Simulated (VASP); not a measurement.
System: RuF2, a slab with vacuum.

```
CELL_PARAMETERS angstrom
3.22710 0.00000 0.00000
-1.61355 2.79475 0.00000
0.00000 0.00000 28.41758
ATOMIC_POSITIONS crystal
Ru 0.00000 0.00000 0.31671
F 0.33333 0.66667 0.35164
F 0.66667 0.33333 0.28177
```

Base run:

| Property | Result |
| --- | --- |
| Program | VASP 6.6.1 |
| Functional | r2SCAN |
| Potentials or basis | VASP PAW PBE potentials, release 64 (Ru_pv, F) |
| Cutoff | 520 eV |
| k mesh | 12 × 12 × 1 |
| Occupations | gaussian, width 0.01 eV |
| Spin | no spin polarisation |

Its results: band gap on the k mesh 1.50 eV (least direct gap 1.76 eV); largest force 0.070 eV/Å.

**Question.** The run is repeated on the same cell with these changes: functional from r2SCAN to PBE; further incar settings from ALGO = Normal; EDIFF = 1e-06; NBANDS = 21 to ALGO = Normal; EDIFF = 1e-07; NBANDS = 21. What comes out?

**Answer.** Band gap on the k mesh 0.87 eV (least direct gap 1.06 eV); largest force 0.183 eV/Å.

Caveats: the PAW data sets were made with another functional, which shifts forces and pressure a little (at least some runs).

A k mesh can miss the band edges.

Wall time of the runs with 3 atoms in the input: PBE single point, 77 s; r2SCAN single point, 4.9 min. They ran on one MPI rank of Intel Xeon 6975P-C (Granite Rapids). Launch command: `mpirun -np 1 vasp_std > vasp.out`. The times give a sense of scale, and aren't a controlled comparison. The hosts were shared with other jobs.
